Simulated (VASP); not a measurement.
# AlN (P6_3mc) in VASP: single point with PBE

Aim: the single point of AlN with PBE.

All numbers are computed with VASP 6.6.1; they aren't measurements. Logs are shortened: lines on timing, memory, paths and dates and some standing lists are left out, and cuts for length are marked.

**1. The cell of the first run**

The structure is hexagonal, space group P6_3mc (No. 186). Conventional cell: a = 3.130 Å, b = 3.130 Å, c = 5.017 Å, α = 90.00°, β = 90.00°, γ = 120.00°. Within 2.5 Å of Al (site symmetry 3m) lie 4 N at 1.90 to 1.91 Å. Within 2.5 Å of N (site symmetry 3m) lie 4 Al at 1.90 to 1.91 Å.

**2. Single point, PBE**

The input, INCAR:

```
  PREC = Accurate
  ENCUT = 600
  EDIFF = 1E-6
  ISMEAR = 0
  SIGMA = 0.01
  LREAL = Auto
  LASPH = True
  NELM = 120
  ALGO = Normal
  ISIF = 2
  LWAVE = False
  LCHARG = True
  GGA = PE
  LELF = True
  LVHAR = True
  NBANDS = 186
  GGA_COMPAT = False
```

The input, KPOINTS:

```
Automatic mesh
0
Gamma
  1 1 1
  0.25 0.25 0.25
```

The input, POSCAR:

```
AlN
1.0
    9.3892708692      0.0000000866      0.0000000000
   -4.6946355096      8.1313470524      0.0000000000
    0.0000000000      0.0000000000     10.0348065929
Al N
36 36
Direct
    0.2222222222      0.1111111111      0.2496176869
    0.1111111111      0.2222222222      0.4996176869
    0.2222222222      0.1111111111      0.7496176869
    0.1111111111      0.2222222222      0.9996176869
    0.2222222222      0.4444444444      0.2496176869
    0.1111111111      0.5555555556      0.4996176869
    0.2222222222      0.4444444444      0.7496176869
    0.1111111111      0.5555555556      0.9996176869
    0.2222222222      0.7777777778      0.2496176869
    0.1111111111      0.8888888889      0.4996176869
    0.2222222222      0.7777777778      0.7496176869
    0.1111111111      0.8888888889      0.9996176869
    0.5555555556      0.1111111111      0.2496176869
    0.4444444444      0.2222222222      0.4996176869
    0.5555555556      0.1111111111      0.7496176869
    0.4444444444      0.2222222222      0.9996176869
    0.5555555556      0.4444444444      0.2496176869
    0.4444444444      0.5555555556      0.4996176869
    0.5555555556      0.4444444444      0.7496176869
    0.4444444444      0.5555555556      0.9996176869
    0.5555555556      0.7777777778      0.2496176869
    0.4444444444      0.8888888889      0.4996176869
    0.5555555556      0.7777777778      0.7496176869
    0.4444444444      0.8888888889      0.9996176869
    0.8888888889      0.1111111111      0.2496176869
    0.7777777778      0.2222222222      0.4996176869
    0.8888888889      0.1111111111      0.7496176869
    0.7777777778      0.2222222222      0.9996176869
    0.8888888889      0.4444444444      0.2496176869
    0.7777777778      0.5555555556      0.4996176869
    0.8888888889      0.4444444444      0.7496176869
    0.7777777778      0.5555555556      0.9996176869
    0.8888888889      0.7777777778      0.2496176869
    0.7777777778      0.8888888889      0.4996176869
    0.8888888889      0.7777777778      0.7496176869
    0.7777777778      0.8888888889      0.9996176869
    0.2222222222      0.1111111111      0.4403823131
    0.1111111111      0.2222222222      0.1903823131
    0.2222222222      0.1111111111      0.9403823131
    0.1111111111      0.2222222222      0.6903823131
    0.2222222222      0.4444444444      0.4403823131
    0.1111111111      0.5555555556      0.1903823131
    0.2222222222      0.4444444444      0.9403823131
    0.1111111111      0.5555555556      0.6903823131
    0.2222222222      0.7777777778      0.4403823131
    0.1111111111      0.8888888889      0.1903823131
    0.2222222222      0.7777777778      0.9403823131
    0.1111111111      0.8888888889      0.6903823131
    0.5555555556      0.1111111111      0.4403823131
    0.4444444444      0.2222222222      0.1903823131
    0.5555555556      0.1111111111      0.9403823131
    0.4444444444      0.2222222222      0.6903823131
    0.5555555556      0.4444444444      0.4403823131
    0.4444444444      0.5555555556      0.1903823131
    0.5555555556      0.4444444444      0.9403823131
    0.4444444444      0.5555555556      0.6903823131
    0.5555555556      0.7777777778      0.4403823131
    0.4444444444      0.8888888889      0.1903823131
    0.5555555556      0.7777777778      0.9403823131
    0.4444444444      0.8888888889      0.6903823131
    0.8888888889      0.1111111111      0.4403823131
    0.7777777778      0.2222222222      0.1903823131
    0.8888888889      0.1111111111      0.9403823131
    0.7777777778      0.2222222222      0.6903823131
    0.8888888889      0.4444444444      0.4403823131
    0.7777777778      0.5555555556      0.1903823131
    0.8888888889      0.4444444444      0.9403823131
    0.7777777778      0.5555555556      0.6903823131
    0.8888888889      0.7777777778      0.4403823131
    0.7777777778      0.8888888889      0.1903823131
    0.8888888889      0.7777777778      0.9403823131
    0.7777777778      0.8888888889      0.6903823131
```

Potentials or basis: VASP PAW PBE potentials, release 64 (Al, N).

Started as:

```sh
> cat potpaw_PBE.64/Al/POTCAR potpaw_PBE.64/N/POTCAR > POTCAR
> mpirun -np 1 vasp_std > vasp.out
```

OUTCAR:

```text
PREC = Accurate
   ENCUT = 600
   EDIFF = 1E-6
   ISMEAR = 0
   LREAL = Auto
   LASPH = True
   NELM = 120
   ISIF = 2
   GGA = PE

 ion  position               nearest neighbor table
   1  0.222  0.111  0.250-  46 1.90  50 1.90  38 1.90  37 1.91  10 3.09  12 3.09  14 3.09  16 3.09
                             2 3.09   4 3.09  33 3.13   5 3.13   9 3.13  25 3.13  17 3.13  13 3.13
   2  0.111  0.222  0.500-  41 1.90  61 1.90  37 1.90  40 1.91   5 3.09   7 3.09  25 3.09  27 3.09
                             1 3.09   3 3.09  34 3.13  10 3.13  14 3.13  26 3.13  18 3.13   6 3.13
   3  0.222  0.111  0.750-  48 1.90  52 1.90  40 1.90  39 1.91  10 3.09  12 3.09  14 3.09  16 3.09
                             2 3.09   4 3.09  35 3.13   7 3.13  11 3.13  27 3.13  19 3.13  15 3.13
   4  0.111  0.222  1.000-  43 1.90  63 1.90  39 1.90  38 1.91   5 3.09   7 3.09  25 3.09  27 3.09
                             1 3.09   3 3.09  36 3.13  12 3.13  16 3.13  28 3.13  20 3.13   8 3.13
   5  0.222  0.444  0.250-  38 1.90  54 1.90  42 1.90  41 1.91   2 3.09   4 3.09  18 3.09  20 3.09
                             6 3.09   8 3.09  25 3.13   1 3.13  29 3.13  21 3.13   9 3.13  17 3.13
   6  0.111  0.556  0.500-  45 1.90  65 1.90  41 1.90  44 1.91   9 3.09  11 3.09  29 3.09  31 3.09
                             5 3.09   7 3.09  22 3.13  10 3.13  18 3.13  30 3.13  26 3.13   2 3.13
   7  0.222  0.444  0.750-  40 1.90  56 1.90  44 1.90  43 1.91   2 3.09   4 3.09  18 3.09  20 3.09
                             6 3.09   8 3.09  27 3.13   3 3.13  31 3.13  23 3.13  11 3.13  19 3.13
   8  0.111  0.556  1.000-  47 1.90  67 1.90  43 1.90  42 1.91   9 3.09  11 3.09  29 3.09  31 3.09
                             5 3.09   7 3.09  24 3.13  12 3.13  20 3.13  32 3.13  28 3.13   4 3.13
   9  0.222  0.778  0.250-  42 1.90  58 1.90  46 1.90  45 1.91   6 3.09   8 3.09  22 3.09  24 3.09
[... 98 lines left out ...]
 A1 = (   9.3892708692,   0.0000000866,   0.0000000000)
 A2 = (  -4.6946355096,   8.1313470524,   0.0000000000)
 A3 = (   0.0000000000,   0.0000000000,  10.0348065929)

Analysis of symmetry for initial positions (statically):
=====================================================================
 Subroutine PRICEL returns following result:

  LATTYP: Found a hexagonal cell.
 ALAT       =     3.1297569561
 C/A-ratio  =     1.6031287307

  Lattice vectors:

 A1 = (   3.1297569561,   0.0000000289,   0.0000000000)
 A2 = (  -1.5648785030,   2.7104490172,   0.0000000000)
 A3 = (   0.0000000000,   0.0000000000,   5.0174032965)

  18 primitive cells build up your supercell.

 Routine SETGRP: Setting up the symmetry group for a
 hexagonal supercell.

 Subroutine GETGRP returns: Found 12 space group operations
 (whereof  6 operations were pure point group operations)
 out of a pool of 24 trial point group operations.

The static configuration has the point symmetry C_3v.
 The point group associated with its full space group is C_6v.

Analysis of symmetry for dynamics (positions and initial velocities):
=====================================================================
 Subroutine PRICEL returns following result:

  LATTYP: Found a hexagonal cell.
 ALAT       =     3.1297569561
 C/A-ratio  =     1.6031287307

  Lattice vectors:

 A1 = (   3.1297569561,   0.0000000289,   0.0000000000)
 A2 = (  -1.5648785030,   2.7104490172,   0.0000000000)
 A3 = (   0.0000000000,   0.0000000000,   5.0174032965)

  18 primitive cells build up your supercell.

 Routine SETGRP: Setting up the symmetry group for a
 hexagonal supercell.

 Subroutine GETGRP returns: Found 12 space group operations
 (whereof  6 operations were pure point group operations)
 out of a pool of 24 trial point group operations.

The dynamic configuration has the point symmetry C_3v.
 The point group associated with its full space group is C_6v.

 Subroutine INISYM returns: Found 12 space group operations
 (whereof  6 operations are pure point group operations),
[... 41 lines left out ...]
    -0.000000001  0.122980853  0.000000000     0.000000000  1.000000000  0.000000000
     0.000000000  0.000000000  0.099653141     0.000000000  0.000000000  1.000000000

  Length of vectors
     0.122980853  0.122980853  0.099653141

  Shift w.r.t. Gamma in fractional coordinates (k-lattice)
     0.250000000  0.250000000  0.250000000

 Subroutine IBZKPT returns following result:
 ===========================================

 Found      1 irreducible k-points:

 Following reciprocal coordinates:
            Coordinates               Weight
  0.250000  0.250000  0.250000     12.000000
   k-points           NKPTS =      1   k-points in BZ     NKDIM =      1   number of bands    NBANDS=    186
   number of dos      NEDOS =    301   number of ions     NIONS =     72
   total plane-waves  NPLWV = 512000
   dimension x,y,z NGX =    80 NGY =   80 NGZ =   80
   dimension x,y,z NGXF=   160 NGYF=  160 NGZF=  160
   ions per type =              36  36
   NGX,Y,Z   is equivalent  to a cutoff of  14.16, 14.16, 13.25 a.u.
   NGXF,Y,Z  is equivalent  to a cutoff of  28.33, 28.33, 26.51 a.u.
 SYSTEM =  unknown system
   PREC   = accura    normal or accurate (medium, high low for compatibility)
   ISTART =      0    job   : 0-new  1-cont  2-samecut
   ICHARG =      2    charge: 1-file 2-atom 10-const
   ISPIN  =      1    spin polarized calculation?
   LNONCOLLINEAR =      F non collinear calculations
   LSORBIT =      F    spin-orbit coupling
   LASPH  =      T    aspherical Exc in radial PAW
   ENCUT  =  600.0 eV  44.10 Ry    6.64 a.u.  18.75 18.75 20.04*2*pi/ulx,y,z
   NELM   =    120;   NELMIN=  2; NELMDL= -5     # of ELM steps
   EDIFF  = 0.1E-05   stopping-criterion for ELM
   LREAL  =      T    real-space projection
   EDIFFG = 0.1E-04   stopping-criterion for IOM
   NSW    =      0    number of steps for IOM
   IBRION =     -1    ionic relax: 0-MD 1-quasi-New 2-CG
   NFREE  =      0    steps in history (QN), initial steepest desc. (CG)
   ISIF   =      2    stress and relaxation
   ISYM   =      2    0-nonsym 1-usesym 2-fastsym
   POTIM  = 0.5000    time-step for ionic-motion
   TEBEG  =    0.0;   TEEND  =   0.0 temperature during run
   PSTRESS=    0.0 pullay stress
   NELECT =     288.0000    total number of electrons
   NUPDOWN=      -1.0000    fix difference up-down
   EMIN   =  10.00;   EMAX   =-10.00  energy-range for DOS
   EFERMI =   0.00;   METHOD = LEGACY
   ISMEAR =     0;   SIGMA  =   0.01  broadening in eV -4-tet -1-fermi 0-gaus
   EFERMI_NEDOS =   21; number of points for ismear=-14 and -15
   IALGO  =     38    algorithm
   IMIX   =      4    mixing-type and parameters
     AMIX     =   0.40;   BMIX     =  1.00
     AMIX_MAG =   1.60;   BMIX_MAG =  1.00
  volume/ion in A,a.u.               =      10.64        71.81
  Fermi-wavevector in a.u.,A,eV,Ry     =   1.181511  2.232733 18.993310  1.395969
  Thomas-Fermi vector in A             =   2.317783
   LORBIT       =      0    0 simple, 1 ext, 2 COOP (PROOUT), +10 PAW based schemes
   GGA     = PE    functional components
   LHFCALC =     F    Hartree Fock is set to
   AEXX    =    0.0000 exact exchange contribution
   IVDW    =     0    specifies the selected vdW correction
   LEPSILON=     F    determine dielectric tensor
   LRPA    =     F    only Hartree local field effects (RPA)
 non-spin polarized calculation
 Gauss-broadening in eV      SIGMA  =   0.01
  energy-cutoff  :      600.00
  volume of cell :      766.13
 maximum number of plane-waves:     25561
 NGX is ok and might be reduce to    80

 number of electron     287.9999967 magnetization

 Free energy of the ion-electron system (eV)
  ---------------------------------------------------
  ext. energy  EPLUGINS =         0.00000000
  ---------------------------------------------------
  free energy    TOTEN  =      -537.19047506 eV

  energy without entropy =     -537.19047506  energy(sigma->0) =     -537.19047506

 E-fermi :   5.7877     XC(G=0): -10.8333

 val. band max:        5.7298699994   @ k =   0.2500   0.2500   0.2500
 cond. band min:      11.1648650075   @ k =   0.2500   0.2500   0.2500
 fundamental gap:      5.4349950081
 Fermi energy:         5.7876694116

 k-point     1 :       0.2500    0.2500    0.2500
  band No.  band energies     occupation
      1      -8.8040      2.00000
      2      -8.4843      2.00000
      3      -8.4843      2.00000
      4      -8.3737      2.00000
      5      -8.0798      2.00000
      6      -8.0798      2.00000
[... 148 lines left out ...]
    155      11.9552      0.00000
    156      11.9552      0.00000
 [bands above 156 left out]

------------------------ aborting loop because EDIFF is reached ----------------------------------------

  FORCE on cell =-STRESS in cart. coord.  units (eV):
  Direction    XX          YY          ZZ          XY          YZ          ZX
  --------------------------------------------------------------------------------------
  -------------------------------------------------------------------------------------
  Total       -2.8074654     -2.8074654      0.5325417      0.0000000      0.0000000      0.0000000
  in kB       -5.8711289     -5.8711289      1.1136810      0.0000000      0.0000000      0.0000000
  external PRESSURE =      -3.5428589 kB  Pullay stress =       0.0000000 kB

 VOLUME and BASIS-vectors are now :
 -----------------------------------------------------------------------------
  energy-cutoff  :      600.00
  volume of cell :      766.13
      direct lattice vectors                 reciprocal lattice vectors
     9.389270869  0.000000087  0.000000000     0.106504542  0.061490427  0.000000000
    -4.694635510  8.131347052  0.000000000    -0.000000001  0.122980853  0.000000000
     0.000000000  0.000000000 10.034806593     0.000000000  0.000000000  0.099653141

 POSITION                                       TOTAL-FORCE (eV/Angst)
 -----------------------------------------------------------------------------------
      1.56488      0.90348      2.50487        -0.000000     -0.000000      0.021531
     -0.00000      1.80697      5.01357        -0.000000     -0.000000      0.021531
      1.56488      0.90348      7.52227         0.000000     -0.000000      0.021531
     -0.00000      1.80697     10.03097        -0.000000     -0.000000      0.021531
     -0.00000      3.61393      2.50487        -0.000000      0.000000      0.021531
     -1.56488      4.51742      5.01357        -0.000000     -0.000000      0.021531
[... 64 lines left out ...]
      4.69464      6.32438      9.43655        -0.000000      0.000000     -0.021531
      3.12976      7.22786      6.92785        -0.000000     -0.000000     -0.021531
 -----------------------------------------------------------------------------------
    total drift:                               -0.000000      0.000000     -0.017371

  FREE ENERGIE OF THE ION-ELECTRON SYSTEM (eV)
  ---------------------------------------------------
  free  energy   TOTEN  =      -537.1904750558 eV

  energy  without entropy=     -537.1904750558  energy(sigma->0) =     -537.19047506
```

It took 12 min on 1 thread of Oxide Virtual Turin-like, shared host; peak memory 0.94 GiB.

Results:

```yaml
Free_energy: -537.1905 eV
Pressure: -0.4 GPa
Largest_force: 0.022 eV/Å
Band_gap_on_the_k_mesh: 5.43 eV
```

Forces in eV/Å, atoms in the order of the input:
```
Al   0.000  0.000  0.022
Al   0.000  0.000  0.022
Al   0.000  0.000  0.022
Al   0.000  0.000  0.022
Al   0.000  0.000  0.022
Al   0.000  0.000  0.022
Al   0.000  0.000  0.022
Al   0.000  0.000  0.022
Al   0.000  0.000  0.022
Al   0.000  0.000  0.022
Al   0.000  0.000  0.022
Al   0.000  0.000  0.022
Al   0.000  0.000  0.022
Al   0.000  0.000  0.022
Al   0.000  0.000  0.022
Al   0.000  0.000  0.022
Al   0.000  0.000  0.022
Al   0.000  0.000  0.022
Al   0.000  0.000  0.022
Al   0.000  0.000  0.022
Al   0.000  0.000  0.022
Al   0.000  0.000  0.022
Al   0.000  0.000  0.022
Al   0.000  0.000  0.022
Al   0.000  0.000  0.022
Al   0.000  0.000  0.022
Al   0.000  0.000  0.022
Al   0.000  0.000  0.022
Al   0.000  0.000  0.022
Al   0.000  0.000  0.022
Al   0.000  0.000  0.022
Al   0.000  0.000  0.022
Al   0.000  0.000  0.022
Al   0.000  0.000  0.022
Al   0.000  0.000  0.022
Al   0.000  0.000  0.022
N    0.000  0.000 -0.022
N    0.000  0.000 -0.022
N    0.000  0.000 -0.022
N    0.000  0.000 -0.022
N    0.000  0.000 -0.022
N    0.000  0.000 -0.022
N    0.000  0.000 -0.022
N    0.000  0.000 -0.022
N    0.000  0.000 -0.022
N    0.000  0.000 -0.022
N    0.000  0.000 -0.022
N    0.000  0.000 -0.022
N    0.000  0.000 -0.022
N    0.000  0.000 -0.022
N    0.000  0.000 -0.022
N    0.000  0.000 -0.022
N    0.000  0.000 -0.022
N    0.000  0.000 -0.022
N    0.000  0.000 -0.022
N    0.000  0.000 -0.022
N    0.000  0.000 -0.022
N    0.000  0.000 -0.022
N    0.000  0.000 -0.022
N    0.000  0.000 -0.022
N    0.000  0.000 -0.022
N    0.000  0.000 -0.022
N    0.000  0.000 -0.022
N    0.000  0.000 -0.022
N    0.000  0.000 -0.022
N    0.000  0.000 -0.022
N    0.000  0.000 -0.022
N    0.000  0.000 -0.022
N    0.000  0.000 -0.022
N    0.000  0.000 -0.022
N    0.000  0.000 -0.022
N    0.000  0.000 -0.022
```

Stress tensor (GPa, compression positive):
```
-0.59  0.00  0.00
 0.00 -0.59  0.00
 0.00  0.00  0.11
```

Caveat: the k points lie up to 0.77 Å⁻¹ apart; a shifted mesh leaves out Γ, where band edges can lie. A k mesh can miss the band edges.
